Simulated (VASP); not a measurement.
# MgO (P6_3/mmc) in VASP: a series of runs, part 2 of 2

VASP 6.6.1.

### Step 3. Single point, PBEsol (Ba replaced by Mg, lengths x 0.842, strained)

File INCAR:

```
SYSTEM = MgO
PREC = Accurate ; ENCUT = 600
EDIFF = 1E-6 ; ISMEAR = 0
SIGMA = 0.02 ; LREAL = .FALSE.
LASPH = .TRUE. ; NELM = 120
ALGO = Normal ; ISIF = 2
LWAVE = .FALSE. ; LCHARG = .FALSE.
GGA = PS ; NBANDS = 16
GGA_COMPAT = .FALSE.
```

File KPOINTS:

```
Automatic mesh
0
G
  9 9 6
  0 0 0
```

File POSCAR:

```
MgO
1.0
    3.2835865173      0.0000000000      0.0000000000
   -1.6417932586      2.8436693395      0.0000000000
    0.0000000000      0.0000000000      5.7218476097
Mg O
2 2
Direct
    0.3333333300      0.6666666700      0.2500000000
    0.6666666700      0.3333333300      0.7500000000
    0.0000000000      0.0000000000      0.5000000000
    0.0000000000      0.0000000000      0.0000000000
```

Potentials or basis: VASP PAW PBE potentials, release 64 (Mg, O).

The run is started by

```
> cat potpaw_PBE.64/Mg/POTCAR potpaw_PBE.64/O/POTCAR > POTCAR
> mpirun -np 1 vasp_std > vasp.out
```

OUTCAR:

```text
SYSTEM = MgO
   PREC = Accurate
   ENCUT = 600
   EDIFF = 1E-6
   ISMEAR = 0
   LREAL = .FALSE.
   LASPH = .TRUE.
   NELM = 120
   ISIF = 2
   GGA = PS

 ion  position               nearest neighbor table
   1  0.333  0.667  0.250-   3 2.37   4 2.37   3 2.37   4 2.37   3 2.37   4 2.37   2 3.43   2 3.43
                             2 3.43   2 3.43   2 3.43   2 3.43
   2  0.667  0.333  0.750-   3 2.37   4 2.37   3 2.37   4 2.37   3 2.37   4 2.37   1 3.43   1 3.43
                             1 3.43   1 3.43   1 3.43   1 3.43
   3  0.000  0.000  0.500-   1 2.37   2 2.37   1 2.37   2 2.37   2 2.37   1 2.37
   4  0.000  0.000  0.000-   1 2.37   2 2.37   1 2.37   2 2.37   2 2.37   1 2.37

  LATTYP: Found a hexagonal cell.
 ALAT       =     3.2835865173
 C/A-ratio  =     1.7425603314

  Lattice vectors:

 A1 = (   3.2835865173,   0.0000000000,   0.0000000000)
 A2 = (  -1.6417932586,   2.8436693395,   0.0000000000)
 A3 = (   0.0000000000,   0.0000000000,   5.7218476097)

Analysis of symmetry for initial positions (statically):
=====================================================================
 Subroutine PRICEL returns:
 Original cell was already a primitive cell.

 Routine SETGRP: Setting up the symmetry group for a
 hexagonal supercell.

 Subroutine GETGRP returns: Found 24 space group operations
 (whereof 12 operations were pure point group operations)
 out of a pool of 24 trial point group operations.

The static configuration has the point symmetry D_3d.
 The point group associated with its full space group is D_6h.

Analysis of symmetry for dynamics (positions and initial velocities):
=====================================================================
 Subroutine PRICEL returns:
 Original cell was already a primitive cell.

 Routine SETGRP: Setting up the symmetry group for a
 hexagonal supercell.

 Subroutine GETGRP returns: Found 24 space group operations
 (whereof 12 operations were pure point group operations)
 out of a pool of 24 trial point group operations.

The dynamic configuration has the point symmetry D_3d.
 The point group associated with its full space group is D_6h.

 Subroutine INISYM returns: Found 24 space group operations
 (whereof 12 operations are pure point group operations),
 and found     1 'primitive' translations

----------------------------------------------------------------------------------------

                                     Primitive cell

  volume of cell :      53.4274

  direct lattice vectors                    reciprocal lattice vectors
     3.283586517  0.000000000  0.000000000     0.304545044  0.175829163  0.000000000
    -1.641793259  2.843669339  0.000000000     0.000000000  0.351658326  0.000000000
     0.000000000  0.000000000  5.721847610     0.000000000  0.000000000  0.174768723

  length of vectors
     3.283586517  3.283586517  5.721847610     0.351658326  0.351658326  0.174768723

  position of ions in fractional coordinates (direct lattice)
     0.333333330  0.666666670  0.250000000
     0.666666670  0.333333330  0.750000000
     0.000000000  0.000000000  0.500000000
     0.000000000  0.000000000  0.000000000

  ion indices of the primitive-cell ions
   primitive index   ion index
[... 32 lines left out ...]
            Coordinates               Weight
  0.000000  0.000000  0.000000      1.000000
  0.111111  0.000000  0.000000      6.000000
  0.222222  0.000000  0.000000      6.000000
  0.333333  0.000000  0.000000      6.000000
  0.444444  0.000000  0.000000      6.000000
  0.111111  0.111111  0.000000      6.000000
[... 16 lines left out ...]
  0.333333  0.222222  0.166667     24.000000
  0.333333  0.333333  0.166667      4.000000
 [... further k-points ...]
   k-points           NKPTS =     48   k-points in BZ     NKDIM =     48   number of bands    NBANDS=     16
   number of dos      NEDOS =    301   number of ions     NIONS =      4
   total plane-waves  NPLWV =  37632
   dimension x,y,z NGX =    28 NGY =   28 NGZ =   48
   dimension x,y,z NGXF=    56 NGYF=   56 NGZF=   96
   ions per type =               2   2
   NGX,Y,Z   is equivalent  to a cutoff of  14.18, 14.18, 13.95 a.u.
   NGXF,Y,Z  is equivalent  to a cutoff of  28.35, 28.35, 27.89 a.u.
 SYSTEM =  MgO
   PREC   = accura    normal or accurate (medium, high low for compatibility)
   ISTART =      0    job   : 0-new  1-cont  2-samecut
   ICHARG =      2    charge: 1-file 2-atom 10-const
   ISPIN  =      1    spin polarized calculation?
   LNONCOLLINEAR =      F non collinear calculations
   LSORBIT =      F    spin-orbit coupling
   LASPH  =      T    aspherical Exc in radial PAW
   ENCUT  =  600.0 eV  44.10 Ry    6.64 a.u.   6.56  6.56 11.43*2*pi/ulx,y,z
   NELM   =    120;   NELMIN=  2; NELMDL= -5     # of ELM steps
   EDIFF  = 0.1E-05   stopping-criterion for ELM
   LREAL  =      F    real-space projection
   EDIFFG = 0.1E-04   stopping-criterion for IOM
   NSW    =      0    number of steps for IOM
   IBRION =     -1    ionic relax: 0-MD 1-quasi-New 2-CG
   NFREE  =      0    steps in history (QN), initial steepest desc. (CG)
   ISIF   =      2    stress and relaxation
   ISYM   =      2    0-nonsym 1-usesym 2-fastsym
   POTIM  = 0.5000    time-step for ionic-motion
   TEBEG  =    0.0;   TEEND  =   0.0 temperature during run
   PSTRESS=    0.0 pullay stress
   NELECT =      16.0000    total number of electrons
   NUPDOWN=      -1.0000    fix difference up-down
   EMIN   =  10.00;   EMAX   =-10.00  energy-range for DOS
   EFERMI =   0.00;   METHOD = LEGACY
   ISMEAR =     0;   SIGMA  =   0.02  broadening in eV -4-tet -1-fermi 0-gaus
   EFERMI_NEDOS =   21; number of points for ismear=-14 and -15
   IALGO  =     38    algorithm
   IMIX   =      4    mixing-type and parameters
     AMIX     =   0.40;   BMIX     =  1.00
     AMIX_MAG =   1.60;   BMIX_MAG =  1.00
  volume/ion in A,a.u.               =      13.36        90.14
  Fermi-wavevector in a.u.,A,eV,Ry     =   1.095284  2.069787 16.322199  1.199648
  Thomas-Fermi vector in A             =   2.231605
   LORBIT       =      0    0 simple, 1 ext, 2 COOP (PROOUT), +10 PAW based schemes
   GGA     = PS    functional components
   LHFCALC =     F    Hartree Fock is set to
   AEXX    =    0.0000 exact exchange contribution
   IVDW    =     0    specifies the selected vdW correction
   LEPSILON=     F    determine dielectric tensor
   LRPA    =     F    only Hartree local field effects (RPA)
 non-spin polarized calculation
 Gauss-broadening in eV      SIGMA  =   0.02
  energy-cutoff  :      600.00
  volume of cell :       53.43
 maximum number of plane-waves:      1823
 NGX is ok and might be reduce to    28
   NGX = 13   NGY = 13   NGZ = 23

 number of electron      16.0000005 magnetization

 Free energy of the ion-electron system (eV)
  ---------------------------------------------------
  ext. energy  EPLUGINS =         0.00000000
  ---------------------------------------------------
  free energy    TOTEN  =       -22.52302444 eV

  energy without entropy =      -22.52302444  energy(sigma->0) =      -22.52302444

 E-fermi :   1.7561     XC(G=0):  -9.6952

 val. band max:        1.5792783517   @ k =   0.3333   0.3333   0.0000
 cond. band min:       2.4866736026   @ k =   0.0000   0.0000   0.0000
 fundamental gap:      0.9073952509
 Fermi energy:         1.7560501914

 k-point     1 :       0.0000    0.0000    0.0000
  band No.  band energies     occupation
      1     -14.8096      2.00000
      2     -14.1218      2.00000
      3      -2.7293      2.00000
      4       0.7340      2.00000
      5       0.7340      2.00000
      6       1.1898      2.00000
[... 433 lines left out ...]
      3      -1.4991      2.00000
      4      -1.4991      2.00000
      5      -1.1383      2.00000
      6      -0.5166      2.00000
[... 8 lines left out ...]
     15      12.6433      0.00000
     16      14.2809      0.00000

 [... further k-points ...]

------------------------ aborting loop because EDIFF is reached ----------------------------------------

  FORCE on cell =-STRESS in cart. coord.  units (eV):
  Direction    XX          YY          ZZ          XY          YZ          ZX
  --------------------------------------------------------------------------------------
  -------------------------------------------------------------------------------------
  Total       -8.3361539     -8.3361539     -8.6353096     -0.0000000      0.0000000      0.0000000
  in kB     -249.9841415   -249.9841415   -258.9552072     -0.0000000      0.0000000      0.0000000
  external PRESSURE =    -252.9744967 kB  Pullay stress =       0.0000000 kB

 VOLUME and BASIS-vectors are now :
 -----------------------------------------------------------------------------
  energy-cutoff  :      600.00
  volume of cell :       53.43
      direct lattice vectors                 reciprocal lattice vectors
     3.283586517  0.000000000  0.000000000     0.304545044  0.175829163  0.000000000
    -1.641793259  2.843669339  0.000000000     0.000000000  0.351658326  0.000000000
     0.000000000  0.000000000  5.721847610     0.000000000  0.000000000  0.174768723

 POSITION                                       TOTAL-FORCE (eV/Angst)
 -----------------------------------------------------------------------------------
     -0.00000      1.89578      1.43046        -0.000000     -0.000000      0.000000
      1.64179      0.94789      4.29139        -0.000000      0.000000      0.000000
      0.00000      0.00000      2.86092         0.000000      0.000000      0.000000
      0.00000      0.00000      0.00000         0.000000      0.000000      0.000000
 -----------------------------------------------------------------------------------
    total drift:                               -0.000004      0.000002     -0.000000

  FREE ENERGIE OF THE ION-ELECTRON SYSTEM (eV)
  ---------------------------------------------------
  free  energy   TOTEN  =       -22.5230244429 eV

  energy  without entropy=      -22.5230244429  energy(sigma->0) =      -22.52302444
```

stdout:

```text
POSCAR found type information on POSCAR MgO
 POSCAR found :  2 types and       4 ions
 scaLAPACK will be used
 -----------------------------------------------------------------------------
|                                                                             |
|                                                                             |
|     You enforced a specific xc type in the INCAR file but a different       |
|     I HOPE YOU KNOW WHAT YOU ARE DOING!                                     |
|                                                                             |
 -----------------------------------------------------------------------------

 LDA part: xc-table for (Slater+PW92), standard interpolation
 POSCAR, INCAR and KPOINTS ok, starting setup
 FFT: planning ... GRIDC
 FFT: planning ... GRID_SOFT
 FFT: planning ... GRID
 WAVECAR not read
 entering main loop
```

Run time: 31 s. Hardware: 1 thread of AMD EPYC 7R43 (Zen 3), shared host; peak memory 0.17 GiB.

Results:

```
Free energy            : -22.5230 eV
Pressure               : -25.3 GPa
Band gap on the k mesh : 0.91 eV (least direct gap 1.18 eV)
```

Stress tensor (GPa, compression positive):
```
-25.00   0.00   0.00
  0.00 -25.00   0.00
  0.00   0.00 -25.90
```

Levels at points of the mesh, in eV from the valence-band top:
```
           k point  band 5  band 6  band 7  band 8  band 9  band 10  band 11  band 12
(0.00, 0.00, 0.00)   -0.85   -0.39   -0.39   -0.27    0.91     5.76     6.69    11.64
(0.00, 0.00, 0.50)   -0.63   -0.63   -0.63   -0.63    3.11     3.11     9.87     9.87
```

Caveat: the cell differs from its parent crystal (Ba replaced by Mg, lengths x 0.842, strained); the cell stands under tension; the PAW data sets were made with another functional, which shifts forces and pressure a little. A k mesh can miss the band edges.
